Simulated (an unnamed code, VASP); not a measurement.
Two plane-wave programs on Ta3Si2

```
Ta Si
1.0
     1.71466    0.98996    7.94831
    -1.71466    0.98996    7.94831
     0.00000   -1.97992    7.94831
Ta Si
3 2
Direct
  0.00000 0.00000 0.00000
  0.20950 0.20950 0.20950
  0.79050 0.79050 0.79050
  0.40000 0.40000 0.40000
  0.60000 0.60000 0.60000
```

Alike in both runs: task relaxation of cell and atoms; functional PBE; k mesh 6 × 6 × 6; occupations gaussian, width 0.1 eV; no spin polarisation.

```csv
,VASP,unnamed code
version,VASP 6.6.1,unnamed code
potentials or method,"VASP PAW PBE potentials, release 64 (Ta_pv, Si)","scalar-relativistic, plane waves, PAW"
plane-wave cutoff (eV),600,420
valence electrons in the cell,41,47
```

The unnamed code gave:

| Quantity | Value |
| --- | --- |
| gap on the k mesh at the Fermi level, each at its own relaxed structure (eV) | none |
| relaxed volume (Å³/atom) | 17.50 |
| relaxed length of the cell vector where the two differ most in proportion (Å) | 8.722 |

**Question.** What did VASP give for the same quantities?

**Answer.** gap on the k mesh at the Fermi level, each at its own relaxed structure (eV): none; relaxed volume (Å³/atom): 17.53; relaxed length of the cell vector where the two differ most in proportion (Å): 8.733.

A gap of «none» marks a metal or a gap that the smearing closes. VASP's potentials hold 41 valence electrons a cell and the unnamed code's 47, so a difference there can come from the potentials and not from the codes.

Neither program's run includes spin-orbit coupling.
